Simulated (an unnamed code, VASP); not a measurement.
## One calculation of SnRu4, two programs

```
Sn Ru
1.0
     6.20926    0.00000    0.00000
     0.00000    6.20926    0.00000
     0.00000    0.00000    2.68194
Sn Ru
1 4
Cartesian
  3.1046 3.1046 1.3410
  1.1468 1.1468 1.3410
  5.0625 5.0625 1.3410
  1.1468 5.0625 1.3410
  5.0625 1.1468 1.3410
```

Alike in both runs: functional PBE; k mesh 4 × 4 × 4; occupations gaussian, width 0.1 eV; no spin polarisation.

The unnamed code relaxed the structure, and its values are those at the end. VASP's run is a single point on that final structure, the one shown.

```csv
,VASP,unnamed code
version,VASP 6.6.1,unnamed code
potentials or method,"VASP PAW PBE potentials, release 64 (Sn_d, Ru_sv)","scalar-relativistic, plane waves, PAW"
plane-wave cutoff (eV),560,420
valence electrons in the cell,78,78
```

The unnamed code gave:

| Quantity | Value |
| --- | --- |
| gap on the k mesh at the Fermi level (eV) | none |
| pressure (GPa) | -0.2 |
| rms of the force components (eV/Å) | 0.023 |

What did VASP give for the same quantities?

gap on the k mesh at the Fermi level (eV): none; pressure (GPa): -0.3; rms of the force components (eV/Å): 0.035.

A gap of «none» marks a metal or a gap that the smearing closes.

The k mesh is coarse, so the values compare programs but aren't converged.

Run times:

- unnamed code: 195 s of wall time on 1 thread of an AMD EPYC (Zen 3), started by `dft run input.yaml --threads 1 --pin off --max-ram 2560MiB --backend cpu --events-out ev --progress --plain --runs-dir out`.

Each run was timed once on a host shared with other jobs, which can slow it. The unnamed code's time covers its whole relaxation, of 17 steps. The unnamed code was a development build. These times show the scale of the cost.
